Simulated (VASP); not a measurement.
# Ni2MoH4N2: single point with HSE06

Ni2MoH4N2:

```
Mo Ni N H
1.0
     0.00000    3.11870    0.00000
     5.13255   -1.55935    0.00000
     1.31052    0.00000   -4.65828
Mo Ni N H
1 2 2 4
Direct
  0.00000 0.00000 0.00000
  0.88120 0.76240 0.75370
  0.11880 0.23760 0.24630
  0.60670 0.21340 0.77060
  0.39330 0.78660 0.22940
  0.61000 0.22000 0.56600
  0.39000 0.78000 0.43400
  0.70100 0.40200 0.77620
  0.29900 0.59800 0.22380
```

```
Program                            : VASP 6.6.1
Task                               : single point
Functional                         : HSE06
Potentials or basis                : VASP PAW PBE potentials, release 64 (Mo_sv, Ni, N, H)
Cutoff                             : 520 eV
k mesh                             : 4 × 4 × 2
Occupations                        : methfessel-paxton, width 0.0276 eV
Spin                               : no spin polarisation
Dipole correction                  : no
Grid for exact exchange (PRECFOCK) : Fast
Further INCAR settings             : ALGO = Normal; EDIFF = 1e-06; NBANDS = 34
Share of exact exchange            : 0.25
Screening parameter                : 0.2079 1/Å
```

```yaml
Pressure: 40.0 GPa
Largest_force: 6.022 eV/Å
Band_gap_on_the_k_mesh: zero (bands 24 and 25 overlap by 1.42 eV)
```

Forces on the atoms (eV/Å):
```
Mo   0.000  0.000  0.000
Ni  -4.392  0.000  4.120
Ni   4.392  0.000 -4.120
N    0.000  0.000  0.153
N    0.000  0.000 -0.153
H   -0.634  0.000  2.191
H    0.634  0.000 -2.191
H    2.105  0.000 -0.109
H   -2.105  0.000  0.109
```

Stress tensor (GPa, compression positive):
```
 67.70   0.00 -24.55
  0.00   3.00   0.00
-24.55   0.00  49.38
```

Levels at points of the mesh, in eV from the Fermi level:
| k point | band 22 | band 23 | band 24 | band 25 | band 26 | band 27 |
| --- | --- | --- | --- | --- | --- | --- |
| (0.00, 0.00, 0.00) | -2.81 | -2.77 | -0.75 | -0.14 | 1.31 | 1.40 |
| (0.50, 0.00, 0.00) | -2.42 | -1.04 | -0.63 | 0.58 | 0.78 | 1.46 |
| (0.00, 0.50, 0.00) | -3.01 | -2.69 | -0.99 | -0.81 | 0.82 | 1.54 |
| (0.00, 0.00, 0.50) | -2.69 | -2.64 | -0.96 | -0.95 | 1.33 | 1.52 |
| (0.50, 0.00, 0.50) | -2.51 | 0.16 | 0.47 | 1.11 | 1.33 | 1.54 |
| (0.00, 0.50, 0.50) | -2.74 | -1.57 | -0.65 | -0.27 | 0.85 | 1.20 |

Run time: 36 min on 1 × NVIDIA H100 80GB with 1 thread of AMD EPYC 7R13 Processor (Zen 3), on a shared host, peak memory 1.2 GiB.

Caveat: the k points lie up to 0.66 Å⁻¹ apart, too coarse for converged energies and pressures of a metal; the PAW data sets were made with another functional, which shifts forces and pressure a little; the run has no spin polarisation. Spin polarisation is off, so any magnetic state and its effect on volume and gap are missing.
